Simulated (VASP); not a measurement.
Here is a VASP 6.6.1 calculation.

Contents of INCAR:

```
SYSTEM = Si62P
ALGO     = Normal         ! electronic algorithm
EDIFF    = 1E-6           ! SCF threshold, eV
ENCUT    = 520            ! plane-wave cutoff, eV
GGA      = PE             ! functional
ISIF     = 2              ! what is computed and relaxed
ISMEAR   = 0              ! smearing method
ISPIN    = 2              ! spin polarisation
LASPH    = .True.         ! aspherical terms in the spheres
LCHARG   = .False.        ! write CHGCAR
LORBIT   = 11             ! projections on sites
LREAL    = Auto         
LUSENCCL = .False.      
LWAVE    = .False.        ! write WAVECAR
MAGMOM   = 0 0 0 0 0 0 0 0 0 0 0 0 0 0 0 0 0 0 0 0 0 0 0 0 0 0 0 0 0 0 0 0 0 0 0 0 0 0 0 0 0 0 0 0 0 0 0 0 0 0 0 0 0 0 0 0 0 0 0 0 0 0 0.06 ! initial moments
NBANDS   = 168            ! bands
NELECT   = 251.0        
NELM     = 150            ! most SCF steps
PREC     = Accurate       ! precision mode
SIGMA    = 0.02           ! smearing width, eV
```

File KPOINTS:

```
k-points
0
Gamma
  1 1 1
  0 0 0
```

POSCAR

```
Si62P
1.0
   10.8600000000      0.0000000000      0.0000000000
    0.0000000000     10.8600000000      0.0000000000
    0.0000000000      0.0000000000     10.8600000000
Si P
62 1
Direct
    0.4998175875      0.0005384899      0.0008743094
    0.6260061694      0.1265931860      0.1246242173
    0.7518369245      0.2535032228     -0.0000826888
    0.8835419890      0.3809302947      0.1165410681
    0.7494065378      0.0011152855      0.2506859116
    0.8754584715      0.1266093002      0.3740854512
   -0.0006749540      0.0003912523      0.0007481584
    0.1237386740      0.1283237569      0.1221848987
    0.2476657459      0.2526143646     -0.0048578269
    0.3719583794      0.3765756906      0.1221749540
    0.4999048803      0.5009763352      0.0007378453
    0.6247955801      0.6259707182      0.1257132597
    0.7535932781      0.7467322284      0.0016018416
    0.8743283610      0.8755273481      0.1257418048
    0.2506113260      0.0011957643      0.2489726519
    0.3749174033      0.1254302947      0.3746001842
    0.4991441068      0.2497488950      0.2489790055
    0.6267822284      0.3764163904      0.3733203499
    0.7536162983      0.5018641805      0.2464596685
    0.8743372007      0.6259883057      0.3752805709
    0.4996297422      0.0007191529      0.5004686924
    0.6254984346      0.1254422652      0.6251754144
    0.7511349908      0.2497709024      0.5009671271
    0.8779499079      0.3765868324      0.6281523941
    0.7511360037      0.0012307551      0.7494908840
    0.8779456722      0.1283869245      0.8763402394
    0.1193986188      0.6168225599      0.1165763352
    0.2468190608      0.7485037753     -0.0000795580
    0.3737547882      0.8743366483      0.1246002762
    0.0001629834      0.2535020258      0.2482423573
    0.1248443831      0.3754751381      0.3753913444
    0.2468177716      0.5001615101      0.2482540516
    0.3737415285      0.6248778085      0.3740613260
    0.4992299263      0.7509186004      0.2506525783
    0.6245856354      0.8757374770      0.3754866483
   -0.0007920810      0.0005786372      0.5002953039
    0.1262867403      0.1266965009      0.6264549724
    0.2497771639      0.2505556169      0.4997825967
    0.3736880295      0.3740631676      0.6263775322
    0.4998177716      0.5011555249      0.5002542357
    0.6260049724      0.6248705341      0.6263413444
    0.7494062615      0.7509325046      0.5008614180
    0.8754659300      0.8743572744      0.6263221915
    0.2497766114      0.0000196133      0.7503051565
    0.3736749540      0.1266529466      0.8737884899
    0.5002961326      0.2505618785      0.7502958564
    0.6246917127      0.3754740331      0.8752315838
    0.7518304788      0.5001635359      0.7532569061
    0.8835195212      0.6168228361      0.8806616943
   -0.0015344383      0.7467518416      0.2464989871
    0.1239244936      0.8736137201      0.3733290976
   -0.0006728361      0.5009936464      0.5001538674
    0.1237360037      0.6224618785      0.6280587477
    0.2505988950      0.7492504604      0.5009186004
    0.3749125230      0.8748491713      0.6251710866
    0.0050622468      0.2527524862      0.7525173112
    0.2477029466      0.4954441989      0.7523316759
    0.3719753223      0.6224337937      0.8763390424
    0.4991463168      0.7492299263      0.7494915285
    0.6267768877      0.8735949355      0.8761403315
    0.0001572744      0.7485143646      0.7532315838
    0.1248415285      0.8756336096      0.8752283610
    0.0188082873      0.4815428177     -0.0187393186
```

Potentials or basis: VASP PAW PBE potentials, release 64 (Si, P).

Command:

```console
$ cat potpaw_PBE.64/Si/POTCAR potpaw_PBE.64/P/POTCAR > POTCAR
$ mpirun -np 1 vasp_gam > vasp.out
```

Problem. Estimate the net moment.

Solution. 0.99 μB per cell.

Problem. What does it give for the largest force?

Solution. 0.857 eV/Å.

Problem. What does it give for the site moments?

Solution. Si +0.01, +0.00, +0.02 (each value once); P +0.05 μB.

Forces in eV/Å, atoms in the order of the input:
```
Si   0.027 -0.027  0.024
Si   0.018  0.004 -0.031
Si  -0.003  0.001  0.006
Si  -0.085  0.002  0.084
Si  -0.009 -0.024  0.009
Si   0.030  0.003 -0.017
Si  -0.001  0.007  0.001
Si   0.015 -0.013 -0.023
Si   0.100 -0.100 -0.013
Si   0.013 -0.015 -0.022
Si  -0.006  0.001 -0.001
Si   0.025 -0.021 -0.021
Si  -0.043  0.044 -0.003
Si   0.021 -0.024 -0.022
Si   0.008  0.000  0.001
Si   0.009 -0.011 -0.006
Si   0.000 -0.008  0.001
Si   0.013 -0.024 -0.013
Si  -0.044 -0.004  0.044
Si   0.022 -0.021 -0.025
Si   0.006 -0.004 -0.006
Si   0.006 -0.010 -0.010
Si  -0.002 -0.009  0.001
Si   0.022 -0.016 -0.014
Si  -0.002 -0.001 -0.008
Si   0.022 -0.014 -0.015
Si  -0.001  0.085  0.085
Si   0.002  0.003  0.006
Si  -0.004 -0.018 -0.031
Si  -0.005  0.001  0.003
Si   0.006 -0.007 -0.004
Si   0.001  0.007  0.003
Si  -0.004 -0.030 -0.018
Si   0.024  0.010  0.009
Si  -0.001  0.001  0.001
Si  -0.023 -0.027 -0.027
Si   0.030 -0.053 -0.054
Si  -0.001  0.002 -0.022
Si   0.053 -0.030 -0.053
Si   0.027  0.021 -0.027
Si   0.018 -0.030  0.003
Si  -0.009  0.009 -0.024
Si   0.031 -0.018  0.004
Si  -0.002 -0.020  0.005
Si   0.053 -0.052 -0.030
Si   0.022  0.002  0.001
Si   0.003 -0.007 -0.007
Si  -0.003  0.007  0.000
Si  -0.084  0.085  0.002
Si   0.003  0.044  0.043
Si   0.023 -0.014 -0.014
Si   0.001  0.001  0.006
Si   0.015 -0.023 -0.013
Si   0.008  0.001  0.002
Si   0.010 -0.006 -0.010
Si   0.012 -0.101 -0.101
Si   0.099 -0.015 -0.099
Si   0.014 -0.022 -0.015
Si  -0.002  0.001 -0.008
Si   0.014 -0.014 -0.023
Si  -0.005  0.003  0.000
Si   0.005 -0.004 -0.006
P   -0.494  0.495  0.495
```

Caveat: the k points lie up to 0.58 Å⁻¹ apart; the cell carries a net charge on a neutralising background, which shifts energy and pressure.

Timing: the PBE single point behind this (63 atoms in its input) took 2.3 min of wall time on one NVIDIA H100 GPU, with one MPI rank of AMD EPYC 7R13 (Zen 3). The host and GPU were shared, so the time is rough.
